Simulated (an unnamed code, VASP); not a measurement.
## One calculation of Lu5N, two programs

```
Lu N
1.0
     5.75699    0.00000    0.00000
    -2.87850    4.98570    0.00000
     0.00000    0.00000    4.67116
Lu N
5 1
Direct
  0.00000 0.50000 0.50000
  0.33333 0.66667 0.00000
  0.66667 0.33333 0.00000
  0.50000 0.00000 0.50000
  0.50000 0.50000 0.50000
  0.00000 0.00000 0.00000
```

Change from the starting cell: species swapped into the HoNi5 type (P6/mmm, No. 191).

Alike in both runs: task relaxation of cell and atoms; functional PBE; k mesh 6 × 6 × 4; occupations gaussian, width 0.1 eV; no spin polarisation.

|  | VASP | unnamed code |
| --- | --- | --- |
| version | VASP 6.6.1 | unnamed code |
| potentials or method | VASP PAW PBE potentials, release 64 (Lu, N), cutoff 600 eV | scalar-relativistic, plane waves, PAW |
| valence electrons in the cell | 130 | 130 |

```csv
,VASP,unnamed code,unnamed code less VASP
"gap on the k mesh at the Fermi level, each at its own relaxed structure (eV)",none,none,-
relaxed volume (Å³/atom),30.57,30.59,+0.016
relaxed cell length with the largest relative difference (Å),5.786,5.799,+0.0128
```

A gap of «none» marks a metal or a gap that the smearing closes.

Spin-orbit coupling is off throughout. Noted on VASP's run: the volume moved by over 15 %.

Time and hardware:

|  | VASP | unnamed code |
| --- | --- | --- |
| wall time | not given | 199 s |
| run on | 1 core | 1 thread |
| processor | Intel Xeon 8259CL | Arm Neoverse V2 |
| launch command | `mpirun -np 1 vasp_std > vasp.out` | `dft run input.yaml --threads 1 --pin off --max-ram 2560MiB --backend cpu --events-out ev --progress --plain --runs-dir out` |

Each time is that of a single run on a shared host, so it is rough. The unnamed code's time covers its whole relaxation, of 10 steps. The unnamed code was a development build.
